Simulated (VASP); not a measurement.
Set up this calculation in VASP 6.6.1, as the native input.

```yaml
Task: single point
Functional: PBE
Potentials_or_basis: VASP PAW PBE potentials, release 64 (F)
Cutoff: 600 eV
k_mesh: 20 × 20 × 20
Occupations: fermi-dirac, width 0.08 eV
Spin: no spin polarisation
Dipole_correction: no
Further_INCAR_settings: ALGO = Normal; EDIFF = 1e-06; NBANDS = 10
```

The structure of F lies in POSCAR:

```
F
1.0
    0.0000000000      1.5157825429      1.5157825429
    1.5157825429      0.0000000000      1.5157825429
    1.5157825429      1.5157825429      0.0000000000
F
1
Direct
    0.0000000000      0.0000000000      0.0000000000
```

These files were run (other wordings do the same):

INCAR

```
SYSTEM = F
PREC     = Accurate       ! precision mode
ENCUT    = 600            ! plane-wave cutoff, eV
EDIFF    = 1E-6           ! SCF threshold, eV
ISMEAR   = -1             ! smearing method
SIGMA    = 0.08           ! smearing width, eV
LREAL    = .False.        ! projectors in reciprocal space
LASPH    = .True.         ! aspherical terms in the spheres
NELM     = 120            ! most SCF steps
ALGO     = Normal         ! electronic algorithm
ISIF     = 2              ! what is computed and relaxed
LWAVE    = .False.        ! write WAVECAR
LCHARG   = .True.         ! write CHGCAR
GGA      = PE             ! functional
LELF     = .True.         ! ELF
LVHAR    = .True.       
NBANDS   = 10             ! bands
GGA_COMPAT= .False.
```

KPOINTS

```
Automatic mesh
0
Gamma
  20 20 20
  0 0 0
```

Potentials or basis: VASP PAW PBE potentials, release 64 (F).

Run with:

```sh
$ cat potpaw_PBE.64/F/POTCAR > POTCAR
$ mpirun -np 1 vasp_std > vasp.out
```

It gave:

The pressure is 51.9 GPa and the band gap on the k mesh is zero (an odd number of electrons rules out a gap without spin polarisation).

Caveat: the cell stands under pressure; the nearest neighbours stand farther apart than a usual bond; an odd number of electrons without spin polarisation forces a metal; a magnetic or distorted state may lie lower.

Wall time 18 s on 1 thread of Intel Xeon 8481C (shared host), peak memory 0.13 GiB.
